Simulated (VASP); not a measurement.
Write the native input for VASP 6.6.1 that does the following.

* Task: single point
* Functional: r2SCAN
* Dispersion: D3(BJ)
* Potentials or basis: VASP PAW PBE potentials, release 64 (Ti_sv, H)
* Cutoff: 550 eV
* k mesh: 9 × 9 × 9
* Occupations: methfessel-paxton, width 0.05 eV
* Spin: no spin polarisation
* Dipole correction: no
* Further INCAR settings: ALGO = Normal; EDIFF = 1e-06; NBANDS = 14

The system is TiH.

```
Ti H
1.0
     0.00000    2.13068    2.13068
     2.13068    0.00000    2.13068
     2.13068    2.13068    0.00000
Ti H
1 1
Direct
  0.00000 0.00000 0.00000
  0.50000 0.50000 0.50000
```

One way to write it, as run:

POSCAR

```
TiH
1.0
    0.0000000000      2.1306818562      2.1306818562
    2.1306818562      0.0000000000      2.1306818562
    2.1306818562      2.1306818562      0.0000000000
Ti H
1 1
Direct
    0.0000000000      0.0000000000      0.0000000000
    0.5000000000      0.5000000000      0.5000000000
```

INCAR.step1

```
SYSTEM = TiH
PREC = Accurate ; ENCUT = 550
ISMEAR = 1 ; SIGMA = 0.05
LREAL = .False. ; LASPH = .True.
NELM = 120 ; NBANDS = 14
GGA = PE ; ALGO = Normal
EDIFF = 1E-5 ; LWAVE = .True.
LCHARG = .False. ; GGA_COMPAT = .False.
```

INCAR.step2

```
SYSTEM = TiH
PREC = Accurate ; ENCUT = 550
EDIFF = 1E-6 ; ISMEAR = 1
SIGMA = 0.05 ; LREAL = .False.
LASPH = .True. ; NELM = 120
ALGO = Normal ; ISIF = 2
LWAVE = .False. ; LCHARG = .False.
METAGGA = R2SCAN ; LMIXTAU = .True.
IVDW = 12 ; VDW_S6 = 1.0
VDW_S8 = 0.78981345 ; VDW_A1 = 0.49484001
VDW_A2 = 5.73083694 ; NBANDS = 14
ISTART = 1 ; GGA_COMPAT = .False.
```

KPOINTS

```
Automatic mesh
0
Gamma
  9 9 9
  0 0 0
```

Potentials or basis: VASP PAW PBE potentials, release 64 (Ti_sv, H).

Command:

```console
$ cat potpaw_PBE.64/Ti_sv/POTCAR potpaw_PBE.64/H/POTCAR > POTCAR
$ cp INCAR.step1 INCAR
$ mpirun -np 1 vasp_std > vasp.out
$ cp INCAR.step2 INCAR
$ mpirun -np 1 vasp_std > vasp.out
```

It gave:

- Pressure: -11.0 GPa
- Band gap on the k mesh: zero (an odd number of electrons rules out a gap without spin polarisation)
- Dispersion energy per atom: -0.171 eV

Caveat: the cell stands under tension; the PAW data sets were made with another functional, which shifts forces and pressure a little; an odd number of electrons without spin polarisation forces a metal; a magnetic or distorted state may lie lower.

Run time: 32 s on 1 thread of Intel Xeon 8481C, on a shared host, peak memory 0.16 GiB.
